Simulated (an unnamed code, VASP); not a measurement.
Two plane-wave programs on Re

File INCAR:

```
  PREC = Accurate
  ENCUT = 600
  EDIFF = 1E-6
  ISMEAR = 0
  SIGMA = 0.1
  LREAL = F
  LASPH = T
  NELM = 120
  ALGO = Normal
  ISIF = 2
  LWAVE = F
  LCHARG = F
  GGA = PE
  NBANDS = 14
  GGA_COMPAT = F
```

The input KPOINTS:

```
Automatic mesh
0
Gamma
  9 9 4
```

File POSCAR:

```
Re
1.0
    2.7600000000      0.0000000000      0.0000000000
   -1.3800000000      2.3902301000      0.0000000000
    0.0000000000      0.0000000000      4.4500000000
Re
2
Direct
    0.3333333000      0.6666667000      0.2500000000
    0.6666667000      0.3333333000      0.7500000000
```

Input for the unnamed code:

```yaml
crystal:
  lattice:
    - [2.76, 0.0, 0.0]
    - [-1.38, 2.3902301, 0.0]
    - [0.0, 0.0, 4.45]
  atoms:
    - { symbol: Re, position: [0.3333333, 0.6666667, 0.25] }
    - { symbol: Re, position: [0.6666667, 0.3333333, 0.75] }
basis:
  ecutwfc: 420
kpoints:
  mp_grid: { grid: [9, 9, 4] }
hamiltonian:
  xc: pbe
  pseudopotentials: { kind: paw, paw: { folder: soft_1 } }
scf:
  occupations: { method: gaussian, width: 0.1 }
output:
  forces: true
  stress: true
  eigenvalues: true
```

Alike in both runs: task single point; functional PBE; k mesh 9 × 9 × 4; occupations gaussian, width 0.1 eV; no spin polarisation.

|  | VASP | unnamed code |
| --- | --- | --- |
| version | VASP 6.6.1 | unnamed code |
| potentials or method | VASP PAW PBE potentials, release 64 (Re) | scalar-relativistic, plane waves, PAW |
| plane-wave cutoff (eV) | 600 | 420 |
| valence electrons in the cell | 14 | 30 |

|  | VASP | unnamed code | unnamed code less VASP |
| --- | --- | --- | --- |
| gap on the k mesh at the Fermi level (eV) | none | none | - |
| pressure (GPa) | 6.6 | 6.8 | +0.27 |
| traceless stress, the component that is largest in VASP (GPa) | 0.37 | 0.48 | +0.115 |

A gap of «none» marks a metal or a gap that the smearing closes. The functional is the same, so the differences come from potentials, cutoffs and numerics. VASP's potentials hold 14 valence electrons a cell and the unnamed code's 30, so a difference there can come from the potentials and not from the codes.

Neither program's run includes spin-orbit coupling.

Run times:

- unnamed code: 0.45 s of wall time on 2 threads of an AMD EPYC 7R13 (Zen 3), started by `dft run input.yaml --threads 2 --pin off --max-ram 22528MiB --backend cpu --events-out ev --progress --plain --runs-dir out`.

Each run was timed once on a host shared with other jobs, which can slow it. A run may also have computed things that aren't shown. The unnamed code was a development build. These times show the scale of the cost.
